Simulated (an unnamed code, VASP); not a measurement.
CaSe: VASP beside the unnamed code

```
Ca Se
1.0
     5.00421    0.00000    0.00000
    -2.50210    4.33377    0.00000
     0.00000    0.00000    5.87829
Ca Se
2 2
Cartesian
  0.0000 2.8892 5.4963
  2.5021 1.4446 2.5571
  0.0000 2.8892 2.5570
  2.5021 1.4446 5.4961
```

Alike in both runs: functional r2SCAN; k mesh 6 × 6 × 4; occupations gaussian, width 0.02 eV; no spin polarisation.

The unnamed code relaxed the structure, and its values are those at the end. VASP's run is a single point on that final structure, the one shown.

|  | VASP | unnamed code |
| --- | --- | --- |
| version | VASP 6.6.1 | unnamed code |
| potentials or method | VASP PAW PBE potentials, release 64 (Ca_sv, Se) | scalar-relativistic, plane waves, PAW |
| plane-wave cutoff (eV) | 520 | 500 |
| valence electrons in the cell | 32 | 52 |

|  | VASP | unnamed code | unnamed code less VASP |
| --- | --- | --- | --- |
| gap on the k mesh at the Fermi level (eV) | 2.89 | 2.89 | +0.001 |
| least direct gap on the mesh (eV) | 3.04 | 3.05 | +0.011 |
| pressure (GPa) | 0.2 | 0.0 | -0.20 |

VASP's potentials were made for PBE, not for r2SCAN. With one functional, cell and mesh, what is left measures potentials, basis and numerics. VASP's potentials hold 32 valence electrons a cell and the unnamed code's 52, so a difference there can come from the potentials and not from the codes.

How long it took:

- unnamed code: 34 s of wall time on 1 thread of an Arm Neoverse V2, started by `dft run input.yaml --threads 1 --pin off --max-ram 2560MiB --backend cpu --events-out ev --progress --plain --runs-dir out`.

Each run was timed once on a shared host, so it is rough. The unnamed code's time covers its whole relaxation, of 2 steps. The unnamed code was a development build. These times show the scale of the cost.
